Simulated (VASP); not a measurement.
# Cs (Im-3m) in VASP: a series of runs, part 2 of 2

VASP 6.6.1.

### Step 3. Relaxation of cell and atoms, PBEsol, target pressure 1.8 GPa, at which the enthalpy is minimised

This run uses another cell than the first one, of 68.04 Å³/atom.

INCAR

```
SYSTEM = Cs
  PREC = Accurate
  ENCUT = 600
  EDIFF = 1E-6
  ISMEAR = -1
  SIGMA = 0.08
  LREAL = .FALSE.
  LASPH = .TRUE.
  NELM = 60
  ALGO = Normal
  ISIF = 3
  LWAVE = .FALSE.
  LCHARG = .FALSE.
  GGA = PS
  IBRION = 2
  NSW = 60
  EDIFFG = -0.005
  PSTRESS = 18.0
```

KPOINTS

```
regular mesh
0
G
  11 11 11
  0 0 0
```

POSCAR

```
Cs
1.0
   -2.5717348630      2.5717348630      2.5717348630
    2.5717348630     -2.5717348630      2.5717348630
    2.5717348630      2.5717348630     -2.5717348630
Cs
1
Direct
    0.0000000000      0.0000000000      0.0000000000
```

Potentials or basis: VASP PAW PBE potentials, release 64 (Cs_sv).

Started as:

```console
$ cat potpaw_PBE.64/Cs_sv/POTCAR > POTCAR
$ mpirun -np 1 vasp_std > vasp.out
```

It took 29 s on 1 thread of Intel Xeon 8481C, shared host; peak memory 0.23 GiB.

Results (log left out):

```
Free energy                                                : -0.7917 eV
Relaxed volume                                             : 69.48 Å³/atom
Relaxed cell                                               : a = 4.486 Å, b = 4.486 Å, c = 4.486 Å, α = 109.47°, β = 109.47°, γ = 109.47°
Space group after relaxing (to 0.1 Å)                      : Im-3m (No. 229)
Energy change on relaxing (the run minimises the enthalpy) : -16.8 meV/atom
Ionic steps                                                : 3
Pressure after relaxing                                    : 1.8 GPa
Band gap on the k mesh                                     : zero (an odd number of electrons rules out a gap without spin polarisation)
```

Step by step:
```
step  energy change (eV)  largest force (eV/Å)  pressure (GPa)  volume (Å³)
   1              0.0000                0.0000            1.93        68.04
   2             -0.0063                0.0000            1.88        68.57
   3             -0.0168                0.0000            1.80        69.48
```

Final structure:
```yaml
crystal:
  lattice:
    - [-2.58980, 2.58980, 2.58980]
    - [2.58980, -2.58980, 2.58980]
    - [2.58980, 2.58980, -2.58980]
  atoms:
    - { symbol: Cs, position: [0.00000, 0.00000, 0.00000] }
```

Levels at points of the mesh, in eV from the Fermi level:
| k point | band 1 | band 2 | band 3 | band 4 | band 5 | band 6 | band 7 | band 8 |
| --- | --- | --- | --- | --- | --- | --- | --- | --- |
| (0.00, 0.00, 0.00) | -23.69 | -10.19 | -10.19 | -10.19 | -2.14 | 2.77 | 2.77 | 2.77 |

Caveat: the cell is relaxed towards a set pressure, so the run minimises the enthalpy, not the energy; the PAW data sets were made with another functional, which shifts forces and pressure a little; spin-orbit coupling is left out, which moves the levels of the heavy elements.

### Step 4. Single point, PBEsol

INCAR

```
ALGO = Normal ; EDIFF = 1E-6
ENCUT = 520 ; GGA = PS
ISIF = 2 ; ISMEAR = -1
LASPH = True ; LCHARG = False
LREAL = False ; LWAVE = False
NBANDS = 10 ; NELM = 100
PREC = Accurate ; SIGMA = 0.08
```

KPOINTS

```
k-points
0
Gamma
  11 11 11
```

POSCAR

```
Cs
1.0
   -2.5906987181      2.5906987181      2.5906987181
    2.5906987181     -2.5906987181      2.5906987181
    2.5906987181      2.5906987181     -2.5906987181
Cs
1
Direct
    0.0000000000      0.0000000000      0.0000000000
```

Potentials or basis: VASP PAW PBE potentials, release 64 (Cs_sv).

Started as:

```console
$ cat potpaw_PBE.64/Cs_sv/POTCAR > POTCAR
$ mpirun -np 1 vasp_std > vasp.out
```

OUTCAR:

```text
EDIFF = 1E-6
   ENCUT = 520
   GGA = PS
   ISIF = 2
   ISMEAR = -1
   LASPH = True
   LREAL = False
   NELM = 100
   PREC = Accurate

 ion  position               nearest neighbor table
   1  0.000  0.000  0.000-

  LATTYP: Found a body centered cubic cell.
 ALAT       =     5.1813974362

  Lattice vectors:

 A1 = (  -2.5906987181,   2.5906987181,   2.5906987181)
 A2 = (   2.5906987181,  -2.5906987181,   2.5906987181)
 A3 = (   2.5906987181,   2.5906987181,  -2.5906987181)
[... 489 lines left out ...]
      9       6.8794      0.00000
     10       7.4095      0.00000

 [... further k-points ...]

------------------------ aborting loop because EDIFF is reached ----------------------------------------

  FORCE on cell =-STRESS in cart. coord.  units (eV):
  Direction    XX          YY          ZZ          XY          YZ          ZX
  --------------------------------------------------------------------------------------
  -------------------------------------------------------------------------------------
  Total        0.7756405      0.7756405      0.7756405     -0.0000000      0.0000000     -0.0000000
  in kB       17.8673585     17.8673585     17.8673585     -0.0000000      0.0000000     -0.0000000
  external PRESSURE =      17.8673585 kB  Pullay stress =       0.0000000 kB

 VOLUME and BASIS-vectors are now :
 -----------------------------------------------------------------------------
  energy-cutoff  :      520.00
  volume of cell :       69.55
      direct lattice vectors                 reciprocal lattice vectors
    -2.590698718  2.590698718  2.590698718     0.000000000  0.192998127  0.192998127
     2.590698718 -2.590698718  2.590698718     0.192998127  0.000000000  0.192998127
     2.590698718  2.590698718 -2.590698718     0.192998127  0.192998127  0.000000000

 POSITION                                       TOTAL-FORCE (eV/Angst)
 -----------------------------------------------------------------------------------
      0.00000      0.00000      0.00000        -0.000000      0.000000     -0.000000
 -----------------------------------------------------------------------------------
    total drift:                               -0.000000      0.000000      0.000000

  FREE ENERGIE OF THE ION-ELECTRON SYSTEM (eV)
  ---------------------------------------------------
  free  energy   TOTEN  =        -0.7924765124 eV

  energy  without entropy=       -0.7622106852  energy(sigma->0) =       -0.77734360
```

Wall time 15 s (1 thread of Intel Xeon 8481C, shared host); peak memory 0.21 GiB.

What came out:

```
Free energy            : -0.7925 eV
Pressure               : 1.8 GPa
Band gap on the k mesh : zero (an odd number of electrons rules out a gap without spin polarisation)
```

Caveat: the PAW data sets were made with another functional, which shifts forces and pressure a little; spin-orbit coupling is left out, which moves the levels of the heavy elements.

### Step 5. Relaxation of cell and atoms, PBEsol, target pressure 1.8 GPa, at which the enthalpy is minimised

INCAR

```
SYSTEM = Cs
  ALGO = Normal
  EDIFF = 1E-6
  EDIFFG = -0.005
  ENCUT = 600
  GGA = PS
  IBRION = 2
  ISIF = 3
  ISMEAR = -1
  LASPH = .True.
  LCHARG = .False.
  LREAL = .False.
  LWAVE = .False.
  NELM = 80
  NSW = 32
  PREC = Accurate
  PSTRESS = 18.0
  SIGMA = 0.08
```

KPOINTS

```
k-points
0
Gamma
  11 11 11
  0 0 0
```

POSCAR is that of step 4.

Started as:

```console
$ cat potpaw_PBE.64/Cs_sv/POTCAR > POTCAR
$ mpirun -np 1 vasp_std > vasp.out
```

Wall time 21 s (1 thread of Intel Xeon 8481C, shared host); peak memory 0.21 GiB.

The run converged. Its results:

```yaml
Free_energy: -0.7925 eV
Pressure_after_relaxing: 1.8 GPa
Band_gap_on_the_k_mesh: zero (an odd number of electrons rules out a gap without spin polarisation)
```

Final structure:
```
CELL_PARAMETERS angstrom
-2.59070 2.59070 2.59070
2.59070 -2.59070 2.59070
2.59070 2.59070 -2.59070
ATOMIC_POSITIONS crystal
Cs 0.00000 0.00000 0.00000
```

Levels at points of the mesh, in eV from the Fermi level:
| k point | band 1 | band 2 | band 3 | band 4 | band 5 | band 6 | band 7 | band 8 |
| --- | --- | --- | --- | --- | --- | --- | --- | --- |
| (0.00, 0.00, 0.00) | -23.69 | -10.19 | -10.19 | -10.19 | -2.14 | 2.77 | 2.77 | 2.77 |

Caveat: the cell is relaxed towards a set pressure, so the run minimises the enthalpy, not the energy; the PAW data sets were made with another functional, which shifts forces and pressure a little; spin-orbit coupling is left out, which moves the levels of the heavy elements.

### Step 6. The runs side by side

```csv
task,cell,cutoff (eV),gap on the mesh (eV),pressure (GPa)
single point,"a = 4.487 Å, angles 109.5°, 1 atom",520,none,1.8
relaxation of cell and atoms,"relaxed to 1.8 GPa from a = 4.454 Å, angles 109.5°, 1 atom",600,none,1.8
relaxation of cell and atoms,"relaxed to 1.8 GPa from a = 4.487 Å, angles 109.5°, 1 atom",600,none,1.8
```

Alike in all rows: level PBEsol; potentials or basis VASP PAW PBE potentials, release 64 (Cs_sv); no spin polarisation; k mesh 11 × 11 × 11; smearing fermi-dirac 0.08 eV.

Caveats: the PAW data sets were made with another functional, which shifts forces and pressure a little; spin-orbit coupling is left out, which moves the levels of the heavy elements; the cell is relaxed towards a set pressure, so the run minimises the enthalpy, not the energy (at least some runs).

Total energies depend on the potentials used, so only differences within one code and one set of settings carry meaning.
